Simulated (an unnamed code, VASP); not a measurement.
# Two plane-wave programs on MgTe

POSCAR

```
MgTe
1.0
    4.6095885353      0.0000000000      0.0000000000
   -2.3047942677      3.9920207726      0.0000000000
    0.0000000000      0.0000000000      7.4972697268
Mg Te
2 2
Direct
    0.3333333333      0.6666666667     -0.0032878027
    0.6666666667      0.3333333333      0.4967121973
    0.3333333333      0.6666666667      0.3732878027
    0.6666666667      0.3333333333      0.8732878027
```

The input INCAR.step1:

```
  PREC = Accurate
  ENCUT = 520
  EDIFF = 1E-5
  ISMEAR = 0
  SIGMA = 0.02
  LREAL = False
  LASPH = True
  NELM = 120
  ALGO = Normal
  ISIF = 2
  LWAVE = True
  NBANDS = 16
  GGA = PE
  GGA_COMPAT = False
  KPAR = 4
```

Contents of INCAR.step2:

```
  PREC = Accurate
  ENCUT = 520
  EDIFF = 1E-6
  ISMEAR = 0
  SIGMA = 0.02
  LREAL = False
  LASPH = True
  NELM = 120
  ALGO = Normal
  ISIF = 2
  LWAVE = False
  LCHARG = True
  GGA = PE
  LHFCALC = True
  HFSCREEN = 0.2079
  PRECFOCK = Normal
  LVHAR = True
  NBANDS = 16
  ISTART = 1
  GGA_COMPAT = False
  KPAR = 4
```

Contents of KPOINTS:

```
regular mesh
0
Gamma
  6 6 4
```

Input for the unnamed code:

```yaml
crystal:
  lattice:
    - [4.6095885353, 0.0, 0.0]
    - [-2.3047942677, 3.9920207726, 0.0]
    - [0.0, 0.0, 7.4972697268]
  atoms:
    - { symbol: Mg, position: [0.3333333333, 0.6666666667, -0.0032878027] }
    - { symbol: Mg, position: [0.6666666667, 0.3333333333, 0.4967121973] }
    - { symbol: Te, position: [0.3333333333, 0.6666666667, 0.3732878027] }
    - { symbol: Te, position: [0.6666666667, 0.3333333333, 0.8732878027] }
basis:
  ecutwfc: 420
kpoints:
  mp_grid: { grid: [6, 6, 4] }
  band_path:
    path:
      - [[0.0, 0.0, 0.0], [0.5, 0.0, 0.0], [0.33333333, 0.33333333, 0.0], [0.0, 0.0, 0.0], [0.0, 0.0, 0.5], [0.5, 0.0, 0.5], [0.33333333, 0.33333333, 0.5], [0.0, 0.0, 0.5]]
      - [[0.5, 0.0, 0.5], [0.5, 0.0, 0.0]]
      - [[0.33333333, 0.33333333, 0.5], [0.33333333, 0.33333333, 0.0]]
    npoints: 4
hamiltonian:
  xc: hse06
scf:
  occupations: { method: gaussian, width: 0.02 }
output:
  forces: true
  stress: true
  eigenvalues: true
  populations: true
  dos: { projected: true, de: 0.02 }
  bader: false
  write_density: true
  write_potential: true
  elf: true
  volumetric_format: npy
```

Alike in both runs: task single point; functional HSE06; k mesh 6 × 6 × 4; occupations gaussian, width 0.02 eV; no spin polarisation.

|  | VASP | unnamed code |
| --- | --- | --- |
| version | VASP 6.6.1 | unnamed code |
| potentials or method | VASP PAW PBE potentials, release 64 (Mg, Te) | scalar-relativistic, plane waves, PAW |
| plane-wave cutoff (eV) | 520 | 420 |
| valence electrons in the cell | 16 | 52 |

|  | VASP | unnamed code | unnamed code less VASP |
| --- | --- | --- | --- |
| gap on the k mesh at the Fermi level (eV) | 3.11 | 3.21 | +0.108 |
| least direct gap on the mesh (eV) | 3.11 | 3.21 | +0.108 |
| pressure (GPa) | -0.9 | -0.8 | +0.17 |

VASP's potentials hold 16 valence electrons a cell and the unnamed code's 52, so a difference there can come from the potentials and not from the codes. The unnamed code's warnings: stress exchange threshold loose, stress scf threshold loose.

Neither program's run includes spin-orbit coupling.

Cost of the runs:

|  | unnamed code | VASP |
| --- | --- | --- |
| wall time | 17 min | not given |
| run on | 1 thread | 4 cores (one MPI rank each) |
| processor | Intel Xeon 6975P-C (Granite Rapids) | virtual AMD Turin |
| launch command | `dft run input.yaml --threads 1 --pin off --max-ram 2560MiB --backend cpu --events-out ev --progress --plain --runs-dir out` | `mpirun -np 4 vasp_std > vasp.out` |

Each run was timed once on a shared host, so it is rough. A time includes anything else that the run computed. The unnamed code was a development build.
